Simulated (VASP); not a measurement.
# W (Pm-3n) in VASP: single point with PBE+D3(BJ)

Aim: the single point of W with PBE+D3(BJ).

Everything below comes from runs of VASP 6.6.1. Logs are shortened: lines on timing, memory, paths and dates and some standing lists are left out, and cuts for length are marked.

## (1) The cell of the first run

Symmetry: Pm-3n, No. 223, cubic system. Conventional cell: a = 5.040 Å, b = 5.040 Å, c = 5.040 Å, α = 90.00°, β = 90.00°, γ = 90.00°. Within 3.7 Å of W (site symmetry m-3) lie 12 W at 2.82 Å. W (site symmetry -4m2) has 14 W at 2.52 to 3.09 Å within 3.3 Å.

## (2) Single point, PBE+D3(BJ)

The input, INCAR:

```
SYSTEM = W
PREC = Accurate
ENCUT = 520
EDIFF = 1E-7
ISMEAR = 0
SIGMA = 0.1
LREAL = .FALSE.
LASPH = .TRUE.
NELM = 100
ALGO = Fast
ISIF = 2
LWAVE = .FALSE.
LCHARG = .FALSE.
GGA = PE
IVDW = 12
NBANDS = 66
```

The input, KPOINTS:

```
Automatic mesh
0
G
  8 8 8
  0 0 0
```

The input, POSCAR:

```
W
1.0
    5.0404070760      0.0000000000      0.0000000000
    0.0000000000      5.0404070760      0.0000000000
    0.0000000000      0.0000000000      5.0404070760
W
8
Direct
    0.0000000000      0.0000000000      0.0000000000
    0.5000000000      0.5000000000      0.5000000000
    0.0000000000      0.5000000000      0.2500000000
    0.0000000000      0.5000000000      0.7500000000
    0.2500000000      0.0000000000      0.5000000000
    0.7500000000      0.0000000000      0.5000000000
    0.5000000000      0.7500000000      0.0000000000
    0.5000000000      0.2500000000      0.0000000000
```

Potentials or basis: VASP PAW PBE potentials, release 64 (W_sv).

Launch:

```sh
$ cat potpaw_PBE.64/W_sv/POTCAR > POTCAR
$ mpirun -np 1 vasp_std > vasp.out
```

OUTCAR:

```text
SYSTEM = W
   PREC = Accurate
   ENCUT = 520
   EDIFF = 1E-7
   ISMEAR = 0
   LREAL = .FALSE.
   LASPH = .TRUE.
   NELM = 100
   ISIF = 2
   GGA = PE
   IVDW = 12
 IVDW          = 12

 ion  position               nearest neighbor table
   1  0.000  0.000  0.000-   3 2.82   4 2.82   5 2.82   6 2.82   7 2.82   8 2.82   5 2.82   6 2.82
                             3 2.82   4 2.82   7 2.82   8 2.82
   2  0.500  0.500  0.500-   3 2.82   4 2.82   5 2.82   6 2.82   7 2.82   8 2.82   7 2.82   8 2.82
                             5 2.82   6 2.82   3 2.82   4 2.82
   3  0.000  0.500  0.250-   4 2.52   4 2.52   1 2.82   2 2.82   1 2.82   2 2.82   8 3.09   5 3.09
                             6 3.09   5 3.09   6 3.09   7 3.09   7 3.09   8 3.09
   4  0.000  0.500  0.750-   3 2.52   3 2.52   1 2.82   2 2.82   1 2.82   2 2.82   8 3.09   5 3.09
                             6 3.09   5 3.09   6 3.09   7 3.09   7 3.09   8 3.09
   5  0.250  0.000  0.500-   6 2.52   6 2.52   1 2.82   1 2.82   2 2.82   2 2.82   8 3.09   4 3.09
                             7 3.09   8 3.09   3 3.09   3 3.09   4 3.09   7 3.09
   6  0.750  0.000  0.500-   5 2.52   5 2.52   1 2.82   1 2.82   2 2.82   2 2.82   8 3.09   4 3.09
                             7 3.09   8 3.09   3 3.09   3 3.09   4 3.09   7 3.09
   7  0.500  0.750  0.000-   8 2.52   8 2.52   1 2.82   2 2.82   2 2.82   1 2.82   3 3.09   4 3.09
                             5 3.09   6 3.09   5 3.09   6 3.09   3 3.09   4 3.09
   8  0.500  0.250  0.000-   7 2.52   7 2.52   1 2.82   2 2.82   2 2.82   1 2.82   3 3.09   4 3.09
                             5 3.09   6 3.09   5 3.09   6 3.09   3 3.09   4 3.09

  LATTYP: Found a simple cubic cell.
 ALAT       =     5.0404070760

  Lattice vectors:

 A1 = (   5.0404070760,   0.0000000000,   0.0000000000)
 A2 = (   0.0000000000,   5.0404070760,   0.0000000000)
 A3 = (   0.0000000000,   0.0000000000,   5.0404070760)

Analysis of symmetry for initial positions (statically):
=====================================================================
 Subroutine PRICEL returns:
 Original cell was already a primitive cell.

 Routine SETGRP: Setting up the symmetry group for a
 simple cubic supercell.

 Subroutine GETGRP returns: Found 48 space group operations
 (whereof 24 operations were pure point group operations)
 out of a pool of 48 trial point group operations.

The static configuration has the point symmetry T_h .
 The point group associated with its full space group is O_h .

Analysis of symmetry for dynamics (positions and initial velocities):
=====================================================================
 Subroutine PRICEL returns:
 Original cell was already a primitive cell.

 Routine SETGRP: Setting up the symmetry group for a
 simple cubic supercell.

 Subroutine GETGRP returns: Found 48 space group operations
 (whereof 24 operations were pure point group operations)
 out of a pool of 48 trial point group operations.

The dynamic configuration has the point symmetry T_h .
 The point group associated with its full space group is O_h .

 Subroutine INISYM returns: Found 48 space group operations
 (whereof 24 operations are pure point group operations),
 and found     1 'primitive' translations

----------------------------------------------------------------------------------------

                                     Primitive cell

  volume of cell :     128.0551

  direct lattice vectors                    reciprocal lattice vectors
     5.040407076  0.000000000  0.000000000     0.198396674  0.000000000  0.000000000
     0.000000000  5.040407076  0.000000000     0.000000000  0.198396674  0.000000000
     0.000000000  0.000000000  5.040407076     0.000000000  0.000000000  0.198396674

  length of vectors
     5.040407076  5.040407076  5.040407076     0.198396674  0.198396674  0.198396674

  position of ions in fractional coordinates (direct lattice)
     0.000000000  0.000000000  0.000000000
     0.500000000  0.500000000  0.500000000
     0.000000000  0.500000000  0.250000000
     0.000000000  0.500000000  0.750000000
     0.250000000  0.000000000  0.500000000
     0.750000000  0.000000000  0.500000000
     0.500000000  0.750000000  0.000000000
     0.500000000  0.250000000  0.000000000

  ion indices of the primitive-cell ions
   primitive index   ion index
                 1           1
                 2           2
                 3           3
                 4           4
                 5           5
                 6           6
                 7           7
                 8           8

----------------------------------------------------------------------------------------

 KPOINTS: Automatic mesh

Automatic generation of k-mesh.
 Grid dimensions read from file:
 generate k-points for:    8    8    8

 Generating k-lattice:

  Cartesian coordinates                     Fractional coordinates (reciprocal lattice)
     0.024799584  0.000000000  0.000000000     0.125000000  0.000000000  0.000000000
     0.000000000  0.024799584  0.000000000     0.000000000  0.125000000  0.000000000
     0.000000000  0.000000000  0.024799584     0.000000000  0.000000000  0.125000000

  Length of vectors
     0.024799584  0.024799584  0.024799584

  Shift w.r.t. Gamma in fractional coordinates (k-lattice)
     0.000000000  0.000000000  0.000000000

 Subroutine IBZKPT returns following result:
 ===========================================

 Found     35 irreducible k-points:

 Following reciprocal coordinates:
            Coordinates               Weight
  0.000000  0.000000  0.000000      1.000000
  0.125000  0.000000  0.000000      6.000000
  0.250000  0.000000  0.000000      6.000000
  0.375000  0.000000  0.000000      6.000000
  0.500000  0.000000  0.000000      3.000000
  0.125000  0.125000  0.000000     12.000000
[... 16 lines left out ...]
  0.375000  0.375000  0.125000     24.000000
  0.500000  0.375000  0.125000     24.000000
 [... further k-points ...]
   k-points           NKPTS =     35   k-points in BZ     NKDIM =     35   number of bands    NBANDS=     66
   number of dos      NEDOS =    301   number of ions     NIONS =      8
   total plane-waves  NPLWV =  64000
   dimension x,y,z NGX =    40 NGY =   40 NGZ =   40
   dimension x,y,z NGXF=    80 NGYF=   80 NGZF=   80
   ions per type =               8
   NGX,Y,Z   is equivalent  to a cutoff of  13.19, 13.19, 13.19 a.u.
   NGXF,Y,Z  is equivalent  to a cutoff of  26.39, 26.39, 26.39 a.u.
 SYSTEM =  W
   PREC   = accura    normal or accurate (medium, high low for compatibility)
   ISTART =      0    job   : 0-new  1-cont  2-samecut
   ICHARG =      2    charge: 1-file 2-atom 10-const
   ISPIN  =      1    spin polarized calculation?
   LNONCOLLINEAR =      F non collinear calculations
   LSORBIT =      F    spin-orbit coupling
   LASPH  =      T    aspherical Exc in radial PAW
   ENCUT  =  520.0 eV  38.22 Ry    6.18 a.u.   9.37  9.37  9.37*2*pi/ulx,y,z
   NELM   =    100;   NELMIN=  2; NELMDL= -5     # of ELM steps
   EDIFF  = 0.1E-06   stopping-criterion for ELM
   LREAL  =      F    real-space projection
   EDIFFG = 0.1E-05   stopping-criterion for IOM
   NSW    =      0    number of steps for IOM
   IBRION =     -1    ionic relax: 0-MD 1-quasi-New 2-CG
   NFREE  =      0    steps in history (QN), initial steepest desc. (CG)
   ISIF   =      2    stress and relaxation
   ISYM   =      2    0-nonsym 1-usesym 2-fastsym
   POTIM  = 0.5000    time-step for ionic-motion
   TEBEG  =    0.0;   TEEND  =   0.0 temperature during run
   PSTRESS=    0.0 pullay stress
   NELECT =     112.0000    total number of electrons
   NUPDOWN=      -1.0000    fix difference up-down
   EMIN   =  10.00;   EMAX   =-10.00  energy-range for DOS
   EFERMI =   0.00;   METHOD = LEGACY
   ISMEAR =     0;   SIGMA  =   0.10  broadening in eV -4-tet -1-fermi 0-gaus
   EFERMI_NEDOS =   21; number of points for ismear=-14 and -15
   IALGO  =     68    algorithm
   IMIX   =      4    mixing-type and parameters
     AMIX     =   0.40;   BMIX     =  1.00
     AMIX_MAG =   1.60;   BMIX_MAG =  1.00
  volume/ion in A,a.u.               =      16.01       108.02
  Fermi-wavevector in a.u.,A,eV,Ry     =   1.565604  2.958562 33.349452  2.451116
  Thomas-Fermi vector in A             =   2.668055
   LORBIT       =      0    0 simple, 1 ext, 2 COOP (PROOUT), +10 PAW based schemes
   GGA     = PE    functional components
   LHFCALC =     F    Hartree Fock is set to
   AEXX    =    0.0000 exact exchange contribution
   IVDW    =    12    specifies the selected vdW correction
   LEPSILON=     F    determine dielectric tensor
   LRPA    =     F    only Hartree local field effects (RPA)
 non-spin polarized calculation
 RMM-DIIS sequential band-by-band and
 Gauss-broadening in eV      SIGMA  =   0.10
  energy-cutoff  :      520.00
  volume of cell :      128.06
 maximum number of plane-waves:      3478
 NGX is ok and might be reduce to    40

 number of electron     111.9999961 magnetization

 Free energy of the ion-electron system (eV)
  ---------------------------------------------------
  ext. energy  EPLUGINS =         0.00000000
  ---------------------------------------------------
  free energy    TOTEN  =      -102.84883697 eV

  energy without entropy =     -102.83896504  energy(sigma->0) =     -102.84390100

 E-fermi :  11.0855     XC(G=0): -13.5712

 val. band max:       11.0233963327   @ k =   0.3750   0.3750   0.1250
 cond. band min:      11.1037991447   @ k =   0.1250   0.1250   0.0000
 fundamental gap:      0.0804028120
 Fermi energy:        11.0855284558

 k-point     1 :       0.0000    0.0000    0.0000
  band No.  band energies     occupation
      1     -62.9473      2.00000
      2     -62.8982      2.00000
      3     -62.8982      2.00000
      4     -62.7511      2.00000
      5     -62.7511      2.00000
      6     -62.7511      2.00000
[... 58 lines left out ...]
     65      12.9230      0.00000
     66      14.0878      0.00000

 k-point     2 :       0.1250    0.0000    0.0000
  band No.  band energies     occupation
      1     -62.9438      2.00000
      2     -62.8993      2.00000
      3     -62.8941      2.00000
      4     -62.7575      2.00000
      5     -62.7511      2.00000
      6     -62.7511      2.00000
[... 58 lines left out ...]
     65      13.8516      0.00000
     66      13.9310      0.00000

 k-point     3 :       0.2500    0.0000    0.0000
  band No.  band energies     occupation
      1     -62.9351      2.00000
      2     -62.9024      2.00000
      3     -62.8812      2.00000
      4     -62.7753      2.00000
      5     -62.7511      2.00000
      6     -62.7511      2.00000
[... 1438 lines left out ...]
     65      13.5062      0.00000
     66      13.9818      0.00000

 k-point    24 :       0.5000    0.3750    0.1250
  band No.  band energies     occupation
      1     -62.9053      2.00000
      2     -62.8663      2.00000
      3     -62.8333      2.00000
      4     -62.8298      2.00000
      5     -62.8003      2.00000
      6     -62.7573      2.00000
[... 58 lines left out ...]
     65      13.5613      0.00000
     66      13.9183      0.00000

 [... further k-points ...]

------------------------ aborting loop because EDIFF is reached ----------------------------------------

 Edisp (eV)   -5.50602

 E8    (eV) :    -2.8222

  FORCE on cell =-STRESS in cart. coord.  units (eV):
  Direction    XX          YY          ZZ          XY          YZ          ZX
  --------------------------------------------------------------------------------------
  -------------------------------------------------------------------------------------
  Total       0.54180     0.54180     0.54180     0.00000    -0.00000    -0.00000
  in kB       6.77886     6.77886     6.77886     0.00000    -0.00000    -0.00000
  external pressure =        6.78 kB  Pullay stress =        0.00 kB

 VOLUME and BASIS-vectors are now :
 -----------------------------------------------------------------------------
  energy-cutoff  :      520.00
  volume of cell :      128.06
      direct lattice vectors                 reciprocal lattice vectors
     5.040407076  0.000000000  0.000000000     0.198396674  0.000000000  0.000000000
     0.000000000  5.040407076  0.000000000     0.000000000  0.198396674  0.000000000
     0.000000000  0.000000000  5.040407076     0.000000000  0.000000000  0.198396674

 POSITION                                       TOTAL-FORCE (eV/Angst)
 -----------------------------------------------------------------------------------
      0.00000      0.00000      0.00000         0.000000      0.000000      0.000000
      2.52020      2.52020      2.52020         0.000000      0.000000      0.000000
      0.00000      2.52020      1.26010         0.000000      0.000000     -0.000000
      0.00000      2.52020      3.78031         0.000000      0.000000      0.000000
      1.26010      0.00000      2.52020         0.000000     -0.000000      0.000000
      3.78031      0.00000      2.52020        -0.000000     -0.000000     -0.000000
      2.52020      3.78031      0.00000         0.000000      0.000000     -0.000000
      2.52020      1.26010      0.00000        -0.000000      0.000000      0.000000
 -----------------------------------------------------------------------------------
    total drift:                                0.000000     -0.000000      0.000000

  FREE ENERGIE OF THE ION-ELECTRON SYSTEM (eV)
  ---------------------------------------------------
  free  energy   TOTEN  =      -108.3548606310 eV

  energy  without entropy=     -108.3449887014  energy(sigma->0) =     -108.34992467
```

Wall time 12 min (1 thread of Oxide Virtual Turin-like, shared host); peak memory 0.33 GiB.

Results:

| Item | Value |
| --- | --- |
| Free energy | -108.3549 eV |
| Pressure | 0.7 GPa |
| Band gap on the k mesh | zero (bands 56 and 57 overlap by 0.89 eV) |
| Dispersion energy per atom | -0.688 eV |

Caveat: spin-orbit coupling is left out, which moves the levels of the heavy elements.

The gap in the log of VASP goes by the Fermi energy; the results here count the filled bands.